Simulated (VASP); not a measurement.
Wanted: the native input for a VASP 6.6.1 run.

```yaml
Task: relaxation of cell and atoms
Functional: PBEsol
Potentials_or_basis: VASP PAW PBE potentials, release 64 (Ti_sv, O)
Cutoff: 600 eV
k_mesh: 5 × 5 × 5
Occupations: gaussian, width 0.01 eV
Spin: no spin polarisation
Target_pressure: 4 GPa
Dipole_correction: no
Further_INCAR_settings: ALGO = Normal; EDIFF = 1e-07; IBRION = 2; EDIFFG = -0.01; NSW = 60; ISIF = 3
```

The structure of TiO2 lies in POSCAR:

```
TiO2
1.0
    1.4973300000      0.8644800000      6.9815400000
   -1.4973300000      0.8644800000      6.9815400000
    0.0000000000     -1.7289700000      6.9815400000
Ti O
1 2
Direct
    0.0000000000      0.0000000000      0.0000000000
    0.6204700000      0.6204700000      0.6204700000
    0.3795300000      0.3795300000      0.3795300000
```

One way to write it, as run:

INCAR

```
PREC     = Accurate       # precision mode
ENCUT    = 600            # plane-wave cutoff, eV
EDIFF    = 1E-7           # SCF threshold, eV
ISMEAR   = 0              # smearing method
SIGMA    = 0.01           # smearing width, eV
LREAL    = False          # projectors in reciprocal space
LASPH    = True           # aspherical terms in the spheres
NELM     = 100            # most SCF steps
ALGO     = Normal         # electronic algorithm
ISIF     = 3              # what is computed and relaxed
LWAVE    = False          # write WAVECAR
LCHARG   = False          # write CHGCAR
GGA      = PS             # functional
IBRION   = 2              # ionic algorithm
NSW      = 60             # ionic steps
EDIFFG   = -0.01          # ionic threshold
PSTRESS  = 40.0
```

KPOINTS

```
Automatic mesh
0
Gamma
  5 5 5
```

Potentials or basis: VASP PAW PBE potentials, release 64 (Ti_sv, O).

Run with:

```bash
$ cat potpaw_PBE.64/Ti_sv/POTCAR potpaw_PBE.64/O/POTCAR > POTCAR
$ mpirun -np 1 vasp_std > vasp.out
```

Results of the run:

```json
{
  "Relaxed volume": "11.68 Å³/atom",
  "Relaxed cell": "a = 4.981 Å, b = 4.981 Å, c = 4.981 Å, α = 34.33°, β = 34.33°, γ = 34.33°",
  "Space group after relaxing (to 0.1 Å)": "R-3m (No. 166)",
  "Energy change on relaxing (the run minimises the enthalpy)": "+4.0 meV/atom",
  "Ionic steps": "28",
  "Pressure after relaxing": "4.0 GPa",
  "Band gap on the k mesh": "2.47 eV (least direct gap 2.75 eV)"
}
```

Caveat: the k points lie up to 0.50 Å⁻¹ apart in the final cell; the cell is relaxed towards a set pressure, so the run minimises the enthalpy, not the energy; the volume moved by over 15 % at a fixed basis, so the end points are rough; the PAW data sets were made with another functional, which shifts forces and pressure a little.

It took 26 min on 1 thread of AMD EPYC 9R45 (Zen 5), with other jobs on the host, peak memory 0.53 GiB.
